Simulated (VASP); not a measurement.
Here is a VASP 6.6.1 calculation.

The input INCAR:

```
ALGO = Normal
EDIFF = 1E-7
ENCUT = 520
GGA = PE
ISIF = 2
ISMEAR = -1
LASPH = True
LCHARG = False
LREAL = False
LWAVE = False
NBANDS = 13
NELM = 100
PREC = Accurate
SIGMA = 0.03
```

KPOINTS

```
k-points
0
Gamma
  16 16 16
```

POSCAR

```
Mo
1.0
   -1.5586628247      1.5586628247      1.5586628247
    1.5586628247     -1.5586628247      1.5586628247
    1.5586628247      1.5586628247     -1.5586628247
Mo
1
Direct
    0.0000000000      0.0000000000      0.0000000000
```

Potentials or basis: VASP PAW PBE potentials, release 64 (Mo_sv).

Command:

```sh
$ cat potpaw_PBE.64/Mo_sv/POTCAR > POTCAR
$ mpirun -np 1 vasp_std > vasp.out
```

Question: What does it give for the band gap on the k mesh?

Answer: Zero (band 7 reaches 17.28 eV, above the bottom of band 8 at 11.69 eV).

Question: What does it give for the pressure?

Answer: 12.2 GPa.

Run time: the PBE single point behind this took 15 s of wall time on one MPI rank of Intel Xeon Platinum 8488C (Sapphire Rapids). The host was shared with other jobs, which can slow a run.
